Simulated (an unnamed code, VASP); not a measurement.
## Ag in VASP and in the unnamed code

```
Ag
1.0
     0.00000    2.07947    2.07947
     2.07947    0.00000    2.07947
     2.07947    2.07947    0.00000
Ag
1
Direct
  0.00000 0.00000 0.00000
```

Alike in both runs: functional PBE; k mesh 4 × 4 × 4; occupations gaussian, width 0.1 eV; no spin polarisation.

The unnamed code relaxed the structure, and its values are those at the end. VASP's run is a single point on that final structure, the one shown.

```csv
,VASP,unnamed code
version,VASP 6.6.1,unnamed code
potentials or method,"VASP PAW PBE potentials, release 64 (Ag)","scalar-relativistic, plane waves, PAW"
plane-wave cutoff (eV),500,420
valence electrons in the cell,11,19
```

```tsv
	VASP	unnamed code	unnamed code less VASP
gap on the k mesh at the Fermi level (eV)	none	none	-
pressure (GPa)	-0.1	0.0	+0.11
```

A gap of «none» marks a metal or a gap that the smearing closes. VASP's potentials hold 11 valence electrons a cell and the unnamed code's 19, so a difference there can come from the potentials and not from the codes.

The k mesh is coarse, so the values compare programs but aren't converged.

Cost of the runs:

- unnamed code: 5.5 s of wall time on 2 threads of an Arm Neoverse V2, started by `dft run input.yaml --threads 2 --pin off --max-ram 5120MiB --backend cpu --events-out ev --progress --plain --runs-dir out`.

Each run was timed once on a host shared with other jobs, which can slow it. The unnamed code's time covers its whole relaxation, of 16 steps. The unnamed code was a development build. These times show the scale of the cost.
